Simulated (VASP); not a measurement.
Set up this calculation in VASP 6.6.1, as the native input.

- Task: single point
- Functional: PBE
- Potentials or basis: VASP PAW PBE potentials, release 64 (Co, Pt, O)
- Cutoff: 600 eV
- k mesh: 14 × 14 × 14
- Occupations: gaussian, width 0.05 eV
- Spin: no spin polarisation
- Dipole correction: no
- Further INCAR settings: ALGO = Normal; EDIFF = 1e-06; NBANDS = 24

The structure of CoPtO2 lies in POSCAR:

```
CoPtO2
1.0
    1.4503030280      0.8373328436      6.0106723238
   -1.4503030280      0.8373328436      6.0106723238
    0.0000000000     -1.6746656873      6.0106723238
Co Pt O
1 1 2
Direct
    0.5000000000      0.5000000000      0.5000000000
    0.0000000000      0.0000000000      0.0000000000
    0.8873157422      0.8873157422      0.8873157422
    0.1126842578      0.1126842578      0.1126842578
```

One way to write it, as run:

INCAR

```
ALGO = Normal
EDIFF = 1E-6
ENCUT = 600
GGA = PE
GGA_COMPAT = False
ISIF = 2
ISMEAR = 0
LASPH = True
LCHARG = False
LREAL = False
LWAVE = False
NBANDS = 24
NELM = 120
PREC = Accurate
SIGMA = 0.05
```

KPOINTS

```
k-points
0
Gamma
  14 14 14
```

Potentials or basis: VASP PAW PBE potentials, release 64 (Co, Pt, O).

Launch:

```console
$ cat potpaw_PBE.64/Co/POTCAR potpaw_PBE.64/Pt/POTCAR potpaw_PBE.64/O/POTCAR > POTCAR
$ mpirun -np 1 vasp_std > vasp.out
```

It gave:

```json
{
  "Pressure": "-8.2 GPa",
  "Largest force": "0.021 eV/Å",
  "Band gap on the k mesh": "zero (an odd number of electrons rules out a gap without spin polarisation)"
}
```

Caveat: the cell stands under tension; spin-orbit coupling is left out, which moves the levels of the heavy elements; an odd number of electrons without spin polarisation forces a metal; a magnetic or distorted state may lie lower; the run has no spin polarisation; semilocal functionals often make such compounds metallic where correlation or magnetic order opens a gap, which also shifts bond lengths.

Run time: 30 min on 1 thread of Intel Xeon 8259CL, with other jobs on the host, peak memory 0.65 GiB.
